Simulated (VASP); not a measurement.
BaTe, 2 atoms in the cell. It takes space group Fm-3m (No. 225, cubic). Conventional cell: a = 6.895 Å, b = 6.895 Å, c = 6.895 Å, α = 90.00°, β = 90.00°, γ = 90.00°. Within 4.5 Å of Ba (site symmetry m-3m) lie 6 Te at 3.45 Å. Te (site symmetry m-3m) has 6 Ba at 3.45 Å within 4.5 Å. 

```yaml
Program: VASP 6.6.1
Task: single point
Functional: PBEsol
Potentials_or_basis: VASP PAW PBE potentials, release 64 (Ba_sv, Te)
Cutoff: 520 eV
k_mesh: 8 × 8 × 8
Occupations: gaussian, width 0.05 eV
Spin: no spin polarisation
Dipole_correction: no
Further_INCAR_settings: ALGO = Normal; EDIFF = 1e-07; NBANDS = 15
```

Potentials or basis: VASP PAW PBE potentials, release 64 (Ba_sv, Te).

Run with:

```sh
$ cat potpaw_PBE.64/Ba_sv/POTCAR potpaw_PBE.64/Te/POTCAR > POTCAR
$ mpirun -np 1 vasp_std > vasp.out
```

Hardware: 1 thread of Oxide Virtual Turin-like Processor, with other jobs on the host.

**Question.** How long does it take, and how much memory?

**Answer.** It took 64 s on 1 thread of Oxide Virtual Turin-like Processor, on a shared host, peak memory 0.19 GiB. Counts: scf iterations 14, k points 29.
